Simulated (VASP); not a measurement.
A run of VASP 6.6.1 is set up as follows.

The input INCAR:

```
PREC     = Accurate       # precision mode
ENCUT    = 520            # plane-wave cutoff, eV
EDIFF    = 1E-6           # SCF threshold, eV
ISMEAR   = -1             # smearing method
SIGMA    = 0.01           # smearing width, eV
LREAL    = Auto         
LASPH    = T              # aspherical terms in the spheres
NELM     = 120            # most SCF steps
ALGO     = Normal         # electronic algorithm
ISIF     = 2              # what is computed and relaxed
LWAVE    = F              # write WAVECAR
LCHARG   = F              # write CHGCAR
GGA      = PE             # functional
NELECT   = 144.0        
NBANDS   = 95             # bands
GGA_COMPAT= F            
ISYM     = -1
```

The input KPOINTS:

```
explicit points
4
Reciprocal
  0.25000000   0.25000000   0.25000000 2
  0.25000000   0.25000000   0.75000000 2
  0.25000000   0.75000000   0.25000000 2
  0.25000000   0.75000000   0.75000000 2
```

The input POSCAR:

```
B17HN18
1.0
    7.4650312844      0.0000000000      0.0000000000
   -3.7325156422      6.4649067324      0.0000000000
    0.0000000000      0.0000000000      6.4954828762
B N H
17 18 1
Direct
    0.1171141469      0.2186811829      0.2419149999
    0.2214163455      0.1205426473      0.7593142239
    0.1164212924      0.5482003483      0.2433136643
    0.2193942630      0.4576314963      0.8077944640
    0.1160982172      0.8831784473      0.2391073499
    0.2169306486      0.7844829572      0.7450142438
    0.4516510235      0.2202815100      0.2322788633
    0.5500220257      0.1142454933      0.7372832154
    0.4473645852      0.5524060675      0.1431804979
    0.4513071233      0.8829357430      0.2440627910
    0.5452903134      0.7808346175      0.8073373061
    0.7827823302      0.2168406855      0.2543291593
    0.8842742371      0.1167465885      0.7693675792
    0.7793965466      0.5479624147      0.2318009227
    0.8836070227      0.4550854203      0.7351127014
    0.7809164243      0.8822647786      0.2418301687
    0.8793764110      0.7761079218      0.7560362981
    0.1089368865      0.2316264111      0.7845821746
    0.2271695249      0.1058929934      0.2363784216
    0.1096590744      0.5619297527      0.7453486015
    0.2254827868      0.4380558765      0.2303163196
    0.1068816667      0.8963769835      0.7479741493
    0.2271985033      0.7723696556      0.2402519196
    0.4378051782      0.2203681320      0.7370246874
    0.5602960324      0.1066138981      0.2525378922
    0.4237153090      0.5767365566      0.8972661009
    0.5609576533      0.4383400347      0.2052167297
    0.4401040301      0.8906943081      0.7448328511
    0.5614494155      0.7739873551      0.2308793360
    0.7743037425      0.2275586593      0.7452633680
    0.8936033650      0.1057321535      0.2570464363
    0.7764575889      0.5631018456      0.7301451521
    0.8929131736      0.4390765662      0.2513351329
    0.7706931089      0.8928473268      0.7851208370
    0.8938144700      0.7723757124      0.2354962445
    0.5481045298      0.3866537054      0.7398203482
```

Potentials or basis: VASP PAW PBE potentials, release 64 (B, N, H).

Launch:

```bash
$ cat potpaw_PBE.64/B/POTCAR potpaw_PBE.64/N/POTCAR potpaw_PBE.64/H/POTCAR > POTCAR
$ mpirun -np 1 vasp_std > vasp.out
```

Problem. Estimate the largest force.

Solution. 0.292 eV/Å.

Forces in eV/Å, atoms in the order of the input:
```
B   -0.164  0.070  0.017
B    0.006 -0.129 -0.015
B   -0.156  0.079  0.013
B    0.154 -0.065  0.116
B   -0.169  0.114  0.029
B    0.137 -0.100 -0.020
B   -0.227  0.091 -0.044
B    0.116 -0.108  0.004
B   -0.091  0.048  0.040
B   -0.152  0.092  0.010
B    0.145 -0.115  0.109
B   -0.146  0.084  0.011
B   -0.011 -0.010 -0.057
B   -0.187  0.142 -0.051
B    0.117 -0.031  0.004
B   -0.130  0.081  0.012
B    0.189  0.062 -0.011
N    0.080  0.039 -0.044
N    0.153 -0.093  0.008
N   -0.170  0.061 -0.026
N    0.125 -0.081 -0.109
N   -0.250  0.134  0.070
N    0.154 -0.089 -0.022
N    0.004  0.244 -0.038
N    0.219 -0.118  0.019
N   -0.128  0.069 -0.050
N    0.137 -0.072  0.024
N   -0.155  0.164  0.002
N    0.134 -0.067 -0.114
N   -0.024  0.003  0.000
N    0.156 -0.050  0.143
N   -0.047  0.019 -0.041
N    0.203 -0.118  0.020
N   -0.017 -0.054 -0.043
N    0.106 -0.085  0.016
H   -0.112 -0.211  0.015
```

Caveat: the cell carries a net charge on a neutralising background, which shifts energy and pressure.

Time and hardware: the PBE single point behind this (36 atoms in its input) took 2.3 min (wall time) on one MPI rank of AMD EPYC 9R45 (Zen 5). The host was shared, so the time is rough.
